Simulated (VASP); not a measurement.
Write the native input for VASP 6.6.1 that does the following.

| Item | Value |
| --- | --- |
| Task | single point |
| Functional | r2SCAN |
| Potentials or basis | VASP PAW PBE potentials, release 64 (Mo_sv, S) |
| Cutoff | 520 eV |
| k mesh | 12 × 12 × 2 |
| Occupations | gaussian, width 0.01 eV |
| Spin | no spin polarisation |
| Dipole correction | no |
| Further INCAR settings | ALGO = Normal; EDIFF = 1e-06; NBANDS = 35 |

Crystal: MoS2.

```xyz
6
Lattice="3.1730 0.0000 0.0000 -1.5865 2.7479 0.0000 0.0000 0.0000 12.1872" Properties=species:S:1:pos:R:3 pbc="T T T"
Mo    0.0000    1.8319    3.0468
Mo    1.5865    0.9160    9.1404
S     1.5865    0.9160    4.5997
S     1.5865    0.9160    1.4939
S     0.0000    1.8319   10.6933
S     0.0000    1.8319    7.5875
```

This cell differs from its parent crystal: uniaxial z strain -2.0%.

One way to write it, as run:

POSCAR

```
MoS2
1.0
    3.1730199293      0.0000000000      0.0000000000
   -1.5865099647      2.7479158655      0.0000000000
    0.0000000000      0.0000000000     12.1871780400
Mo S
2 4
Direct
    0.3333333333      0.6666666667      0.2500000000
    0.6666666667      0.3333333333      0.7500000000
    0.6666666667      0.3333333333      0.3774216145
    0.6666666667      0.3333333333      0.1225783855
    0.3333333333      0.6666666667      0.8774216145
    0.3333333333      0.6666666667      0.6225783855
```

INCAR.step1

```
  PREC = Accurate
  ENCUT = 520
  ISMEAR = 0
  SIGMA = 0.01
  LREAL = F
  LASPH = T
  NELM = 100
  NBANDS = 35
  GGA = PE
  ALGO = Normal
  EDIFF = 1E-4
  LWAVE = T
  LCHARG = F
```

INCAR.step2

```
  PREC = Accurate
  ENCUT = 520
  EDIFF = 1E-6
  ISMEAR = 0
  SIGMA = 0.01
  LREAL = F
  LASPH = T
  NELM = 100
  ALGO = Normal
  ISIF = 2
  LWAVE = F
  LCHARG = F
  METAGGA = R2SCAN
  LMIXTAU = T
  NBANDS = 35
  ISTART = 1
```

KPOINTS

```
Automatic mesh
0
Gamma
  12 12 2
```

Potentials or basis: VASP PAW PBE potentials, release 64 (Mo_sv, S).

Launch:

```bash
$ cat potpaw_PBE.64/Mo_sv/POTCAR potpaw_PBE.64/S/POTCAR > POTCAR
$ cp INCAR.step1 INCAR
$ mpirun -np 1 vasp_std > vasp.out
$ cp INCAR.step2 INCAR
$ mpirun -np 1 vasp_std > vasp.out
```

Results of the run:

* Pressure: 1.8 GPa
* Largest force: 0.048 eV/Å
* Band gap on the k mesh: 0.95 eV (least direct gap 1.73 eV)

Caveat: the cell differs from its parent crystal (uniaxial z strain -2.0%); the PAW data sets were made with another functional, which shifts forces and pressure a little.

Run time: 5.5 min on 1 thread of AMD EPYC 7R13 (shared host), peak memory 0.3 GiB.
